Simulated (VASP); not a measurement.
# BaF2 (Fm-3m) in VASP: single point with PBE

Aim: the single point of BaF2 with PBE.

Everything below comes from runs of VASP 6.6.1. Logs are shortened: lines on timing, memory, paths and dates and some standing lists are left out, and cuts for length are marked.

## Step 1: The cell of the first run

Symmetry: Fm-3m, No. 225, cubic system. Conventional cell: a = 6.245 Å, b = 6.245 Å, c = 6.245 Å, α = 90.00°, β = 90.00°, γ = 90.00°. Within 3.6 Å of Ba (site symmetry m-3m) lie 8 F at 2.70 Å. Within 3.6 Å of F (site symmetry -43m) lie 4 Ba at 2.70 Å and 6 F at 3.12 Å.

## Step 2: Single point, PBE

INCAR reads:

```
PREC = Accurate ; ENCUT = 600
EDIFF = 1E-6 ; ISMEAR = 0
SIGMA = 0.05 ; LREAL = False
LASPH = True ; NELM = 120
ALGO = Normal ; ISIF = 2
LWAVE = False ; LCHARG = False
GGA = PE ; NBANDS = 19
GGA_COMPAT = False
```

KPOINTS reads:

```
regular mesh
0
Gamma
  6 6 6
```

POSCAR reads:

```
BaF2
1.0
    0.0000000000      3.1226488344      3.1226488344
    3.1226488344      0.0000000000      3.1226488344
    3.1226488344      3.1226488344      0.0000000000
Ba F
1 2
Direct
    0.0000000000      0.0000000000      0.0000000000
    0.2500000000      0.2500000000      0.2500000000
    0.7500000000      0.7500000000      0.7500000000
```

Potentials or basis: VASP PAW PBE potentials, release 64 (Ba_sv, F).

The run is started by

```bash
$ cat potpaw_PBE.64/Ba_sv/POTCAR potpaw_PBE.64/F/POTCAR > POTCAR
$ mpirun -np 1 vasp_std > vasp.out
```

OUTCAR:

```text
PREC = Accurate
   ENCUT = 600
   EDIFF = 1E-6
   ISMEAR = 0
   LREAL = False
   LASPH = True
   NELM = 120
   ISIF = 2
   GGA = PE

 ion  position               nearest neighbor table
   1  0.000  0.000  0.000-   3 2.70   2 2.70   3 2.70   2 2.70   3 2.70   3 2.70   2 2.70   2 2.70

   2  0.250  0.250  0.250-   1 2.70   1 2.70   1 2.70   1 2.70
   3  0.750  0.750  0.750-   1 2.70   1 2.70   1 2.70   1 2.70

  LATTYP: Found a face centered cubic cell.
 ALAT       =     6.2452976688

  Lattice vectors:

 A1 = (   0.0000000000,   3.1226488344,   3.1226488344)
 A2 = (   3.1226488344,   0.0000000000,   3.1226488344)
 A3 = (   3.1226488344,   3.1226488344,   0.0000000000)

Analysis of symmetry for initial positions (statically):
=====================================================================
 Subroutine PRICEL returns:
 Original cell was already a primitive cell.

 Routine SETGRP: Setting up the symmetry group for a
 face centered cubic supercell.

 Subroutine GETGRP returns: Found 48 space group operations
 (whereof 48 operations were pure point group operations)
 out of a pool of 48 trial point group operations.

The static configuration has the point symmetry O_h .

Analysis of symmetry for dynamics (positions and initial velocities):
=====================================================================
 Subroutine PRICEL returns:
 Original cell was already a primitive cell.

 Routine SETGRP: Setting up the symmetry group for a
 face centered cubic supercell.

 Subroutine GETGRP returns: Found 48 space group operations
 (whereof 48 operations were pure point group operations)
 out of a pool of 48 trial point group operations.

The dynamic configuration has the point symmetry O_h .

 Subroutine INISYM returns: Found 48 space group operations
 (whereof 48 operations are pure point group operations),
 and found     1 'primitive' translations

----------------------------------------------------------------------------------------

                                     Primitive cell

  volume of cell :      60.8975

  direct lattice vectors                    reciprocal lattice vectors
     0.000000000  3.122648834  3.122648834    -0.160120470  0.160120470  0.160120470
     3.122648834  0.000000000  3.122648834     0.160120470 -0.160120470  0.160120470
     3.122648834  3.122648834  0.000000000     0.160120470  0.160120470 -0.160120470

  length of vectors
     4.416092332  4.416092332  4.416092332     0.277336790  0.277336790  0.277336790

  position of ions in fractional coordinates (direct lattice)
     0.000000000  0.000000000  0.000000000
     0.250000000  0.250000000  0.250000000
     0.750000000  0.750000000  0.750000000

  ion indices of the primitive-cell ions
   primitive index   ion index
                 1           1
                 2           2
                 3           3

----------------------------------------------------------------------------------------

 KPOINTS: regular mesh

Automatic generation of k-mesh.
 Grid dimensions read from file:
 generate k-points for:    6    6    6

 Generating k-lattice:

  Cartesian coordinates                     Fractional coordinates (reciprocal lattice)
    -0.026686745  0.026686745  0.026686745     0.166666667  0.000000000  0.000000000
     0.026686745 -0.026686745  0.026686745     0.000000000  0.166666667  0.000000000
     0.026686745  0.026686745 -0.026686745     0.000000000  0.000000000  0.166666667

  Length of vectors
     0.046222798  0.046222798  0.046222798

  Shift w.r.t. Gamma in fractional coordinates (k-lattice)
     0.000000000  0.000000000  0.000000000

 Subroutine IBZKPT returns following result:
 ===========================================

 Found     16 irreducible k-points:

 Following reciprocal coordinates:
            Coordinates               Weight
  0.000000  0.000000  0.000000      1.000000
  0.166667  0.000000  0.000000      8.000000
  0.333333  0.000000  0.000000      8.000000
  0.500000  0.000000  0.000000      4.000000
  0.166667  0.166667  0.000000      6.000000
  0.333333  0.166667  0.000000     24.000000
[... 8 lines left out ...]
 -0.333333  0.333333  0.166667     24.000000
 -0.333333  0.500000  0.166667     12.000000
   k-points           NKPTS =     16   k-points in BZ     NKDIM =     16   number of bands    NBANDS=     19
   number of dos      NEDOS =    301   number of ions     NIONS =      3
   total plane-waves  NPLWV =  46656
   dimension x,y,z NGX =    36 NGY =   36 NGZ =   36
   dimension x,y,z NGXF=    72 NGYF=   72 NGZF=   72
   ions per type =               1   2
   NGX,Y,Z   is equivalent  to a cutoff of  13.55, 13.55, 13.55 a.u.
   NGXF,Y,Z  is equivalent  to a cutoff of  27.10, 27.10, 27.10 a.u.
 SYSTEM =  unknown system
   PREC   = accura    normal or accurate (medium, high low for compatibility)
   ISTART =      0    job   : 0-new  1-cont  2-samecut
   ICHARG =      2    charge: 1-file 2-atom 10-const
   ISPIN  =      1    spin polarized calculation?
   LNONCOLLINEAR =      F non collinear calculations
   LSORBIT =      F    spin-orbit coupling
   LASPH  =      T    aspherical Exc in radial PAW
   ENCUT  =  600.0 eV  44.10 Ry    6.64 a.u.   8.82  8.82  8.82*2*pi/ulx,y,z
   NELM   =    120;   NELMIN=  2; NELMDL= -5     # of ELM steps
   EDIFF  = 0.1E-05   stopping-criterion for ELM
   LREAL  =      F    real-space projection
   EDIFFG = 0.1E-04   stopping-criterion for IOM
   NSW    =      0    number of steps for IOM
   IBRION =     -1    ionic relax: 0-MD 1-quasi-New 2-CG
   NFREE  =      0    steps in history (QN), initial steepest desc. (CG)
   ISIF   =      2    stress and relaxation
   ISYM   =      2    0-nonsym 1-usesym 2-fastsym
   POTIM  = 0.5000    time-step for ionic-motion
   TEBEG  =    0.0;   TEEND  =   0.0 temperature during run
   PSTRESS=    0.0 pullay stress
   NELECT =      24.0000    total number of electrons
   NUPDOWN=      -1.0000    fix difference up-down
   EMIN   =  10.00;   EMAX   =-10.00  energy-range for DOS
   EFERMI =   0.00;   METHOD = LEGACY
   ISMEAR =     0;   SIGMA  =   0.05  broadening in eV -4-tet -1-fermi 0-gaus
   EFERMI_NEDOS =   21; number of points for ismear=-14 and -15
   IALGO  =     38    algorithm
   IMIX   =      4    mixing-type and parameters
     AMIX     =   0.40;   BMIX     =  1.00
     AMIX_MAG =   1.60;   BMIX_MAG =  1.00
  volume/ion in A,a.u.               =      20.30       136.99
  Fermi-wavevector in a.u.,A,eV,Ry     =   1.200269  2.268180 19.601190  1.440647
  Thomas-Fermi vector in A             =   2.336110
   LORBIT       =      0    0 simple, 1 ext, 2 COOP (PROOUT), +10 PAW based schemes
   GGA     = PE    functional components
   LHFCALC =     F    Hartree Fock is set to
   AEXX    =    0.0000 exact exchange contribution
   IVDW    =     0    specifies the selected vdW correction
   LEPSILON=     F    determine dielectric tensor
   LRPA    =     F    only Hartree local field effects (RPA)
 non-spin polarized calculation
 Gauss-broadening in eV      SIGMA  =   0.05
  energy-cutoff  :      600.00
  volume of cell :       60.90
 maximum number of plane-waves:      2085
   NGX = 17   NGY = 17   NGZ = 17

 number of electron      24.0000013 magnetization

 Free energy of the ion-electron system (eV)
  ---------------------------------------------------
  ext. energy  EPLUGINS =         0.00000000
  ---------------------------------------------------
  free energy    TOTEN  =       -17.12804801 eV

  energy without entropy =      -17.12804801  energy(sigma->0) =      -17.12804801

 E-fermi :  -1.9439     XC(G=0):  -8.6013

 val. band max:       -2.1689873858   @ k =  -0.1667   0.1667   0.0000
 cond. band min:       4.5094365054   @ k =   0.0000   0.0000   0.0000
 fundamental gap:      6.6784238912
 Fermi energy:        -1.9439220679

 k-point     1 :       0.0000    0.0000    0.0000
  band No.  band energies     occupation
      1     -25.3174      2.00000
      2     -21.0588      2.00000
      3     -21.0373      2.00000
      4     -10.1843      2.00000
      5     -10.1843      2.00000
      6     -10.1843      2.00000
[... 11 lines left out ...]
     18       9.0531      0.00000
     19      13.1396      0.00000

 k-point     2 :       0.1667    0.0000    0.0000
  band No.  band energies     occupation
      1     -25.2730      2.00000
      2     -21.0978      2.00000
      3     -21.0777      2.00000
      4     -10.2276      2.00000
      5     -10.2218      2.00000
      6     -10.2218      2.00000
[... 11 lines left out ...]
     18       9.0804      0.00000
     19      12.1037      0.00000

 k-point     3 :       0.3333    0.0000    0.0000
  band No.  band energies     occupation
      1     -25.1800      2.00000
      2     -21.2206      2.00000
      3     -21.1185      2.00000
      4     -10.3022      2.00000
      5     -10.2939      2.00000
      6     -10.2939      2.00000
[... 11 lines left out ...]
     18       9.1758      0.00000
     19      11.1637      0.00000

 k-point     4 :       0.5000    0.0000    0.0000
  band No.  band energies     occupation
      1     -25.1312      2.00000
      2     -21.2855      2.00000
      3     -21.1382      2.00000
      4     -10.3345      2.00000
      5     -10.3288      2.00000
      6     -10.3288      2.00000
[... 11 lines left out ...]
     18       9.2514      0.00000
     19      11.4977      0.00000

 k-point     5 :       0.1667    0.1667    0.0000
  band No.  band energies     occupation
      1     -25.2581      2.00000
      2     -21.1135      2.00000
      3     -21.0882      2.00000
      4     -10.2787      2.00000
      5     -10.2787      2.00000
      6     -10.1522      2.00000
[... 11 lines left out ...]
     18       9.1566      0.00000
     19      13.1733      0.00000

 k-point     6 :       0.3333    0.1667    0.0000
  band No.  band energies     occupation
      1     -25.1806      2.00000
      2     -21.2056      2.00000
      3     -21.1321      2.00000
      4     -10.3605      2.00000
      5     -10.3594      2.00000
      6     -10.1728      2.00000
[... 11 lines left out ...]
     18       9.3222      0.00000
     19      11.8231      0.00000

 k-point     7 :       0.5000    0.1667    0.0000
  band No.  band energies     occupation
      1     -25.1154      2.00000
      2     -21.2764      2.00000
      3     -21.1740      2.00000
      4     -10.3889      2.00000
      5     -10.3841      2.00000
      6     -10.2582      2.00000
[... 11 lines left out ...]
     18       9.7149      0.00000
     19      11.4541      0.00000

 k-point     8 :      -0.3333    0.1667    0.0000
  band No.  band energies     occupation
      1     -25.1319      2.00000
      2     -21.2511      2.00000
      3     -21.1713      2.00000
      4     -10.3429      2.00000
      5     -10.3304      2.00000
      6     -10.3247      2.00000
[... 11 lines left out ...]
     18       9.7596      0.00000
     19      11.5057      0.00000

 k-point     9 :      -0.1667    0.1667    0.0000
  band No.  band energies     occupation
      1     -25.2119      2.00000
      2     -21.1613      2.00000
      3     -21.1221      2.00000
      4     -10.3107      2.00000
      5     -10.2618      2.00000
      6     -10.2488      2.00000
[... 11 lines left out ...]
     18       9.3385      0.00000
     19      11.8858      0.00000

 k-point    10 :       0.3333    0.3333    0.0000
  band No.  band energies     occupation
      1     -25.1328      2.00000
      2     -21.2725      2.00000
      3     -21.1464      2.00000
      4     -10.4569      2.00000
      5     -10.4569      2.00000
      6     -10.0812      2.00000
[... 11 lines left out ...]
     18       9.4257      0.00000
     19      13.0092      0.00000

 k-point    11 :       0.5000    0.3333    0.0000
  band No.  band energies     occupation
      1     -25.0830      2.00000
      2     -21.3151      2.00000
      3     -21.1889      2.00000
      4     -10.4930      2.00000
      5     -10.4902      2.00000
      6     -10.1139      2.00000
[... 11 lines left out ...]
     18      10.5624      0.00000
     19      11.9795      0.00000

 k-point    12 :      -0.3333    0.3333    0.0000
  band No.  band energies     occupation
      1     -25.0827      2.00000
      2     -21.2712      2.00000
      3     -21.2348      2.00000
      4     -10.4396      2.00000
      5     -10.4291      2.00000
      6     -10.2337      2.00000
[... 11 lines left out ...]
     18      10.9606      0.00000
     19      12.2460      0.00000

 k-point    13 :       0.5000    0.5000    0.0000
  band No.  band energies     occupation
      1     -25.0662      2.00000
      2     -21.3557      2.00000
      3     -21.1751      2.00000
      4     -10.5413      2.00000
      5     -10.5413      2.00000
      6     -10.0421      2.00000
[... 11 lines left out ...]
     18      10.5308      0.00000
     19      12.4643      0.00000

 k-point    14 :       0.5000    0.3333    0.1667
  band No.  band energies     occupation
      1     -25.1160      2.00000
      2     -21.2603      2.00000
      3     -21.1886      2.00000
      4     -10.4551      2.00000
      5     -10.3793      2.00000
      6     -10.1988      2.00000
[... 11 lines left out ...]
     18      10.0680      0.00000
     19      12.1153      0.00000

 k-point    15 :      -0.3333    0.3333    0.1667
  band No.  band energies     occupation
      1     -25.0827      2.00000
      2     -21.2716      2.00000
      3     -21.2345      2.00000
      4     -10.5013      2.00000
      5     -10.3009      2.00000
      6     -10.3002      2.00000
[... 11 lines left out ...]
     18      11.0545      0.00000
     19      11.6322      0.00000

 k-point    16 :      -0.3333    0.5000    0.1667
  band No.  band energies     occupation
      1     -25.0661      2.00000
      2     -21.3117      2.00000
      3     -21.2214      2.00000
      4     -10.5520      2.00000
      5     -10.4154      2.00000
      6     -10.1658      2.00000
[... 11 lines left out ...]
     18      12.0618      0.00000
     19      12.2890      0.00000

------------------------ aborting loop because EDIFF is reached ----------------------------------------

  FORCE on cell =-STRESS in cart. coord.  units (eV):
  Direction    XX          YY          ZZ          XY          YZ          ZX
  --------------------------------------------------------------------------------------
  -------------------------------------------------------------------------------------
  Total        0.3542798      0.3542798      0.3542798      0.0000000     -0.0000000     -0.0000000
  in kB        9.3208925      9.3208925      9.3208925      0.0000000     -0.0000000     -0.0000000
  external PRESSURE =       9.3208925 kB  Pullay stress =       0.0000000 kB

 VOLUME and BASIS-vectors are now :
 -----------------------------------------------------------------------------
  energy-cutoff  :      600.00
  volume of cell :       60.90
      direct lattice vectors                 reciprocal lattice vectors
     0.000000000  3.122648834  3.122648834    -0.160120470  0.160120470  0.160120470
     3.122648834  0.000000000  3.122648834     0.160120470 -0.160120470  0.160120470
     3.122648834  3.122648834  0.000000000     0.160120470  0.160120470 -0.160120470

 POSITION                                       TOTAL-FORCE (eV/Angst)
 -----------------------------------------------------------------------------------
      0.00000      0.00000      0.00000         0.000000      0.000000      0.000000
      1.56132      1.56132      1.56132         0.000000      0.000000      0.000000
      4.68397      4.68397      4.68397        -0.000000     -0.000000     -0.000000
 -----------------------------------------------------------------------------------
    total drift:                                0.000000      0.000000      0.000000

  FREE ENERGIE OF THE ION-ELECTRON SYSTEM (eV)
  ---------------------------------------------------
  free  energy   TOTEN  =       -17.1280480126 eV

  energy  without entropy=      -17.1280480126  energy(sigma->0) =      -17.12804801
```

It took 25 s on 1 thread of Oxide Virtual Turin-like, shared host; peak memory 0.17 GiB.

What came out:

```
Free energy            : -17.1280 eV
Pressure               : 0.9 GPa
Band gap on the k mesh : 6.68 eV (least direct gap 6.74 eV)
```

Caveat: spin-orbit coupling is left out, which moves the levels of the heavy elements. A k mesh can miss the band edges.
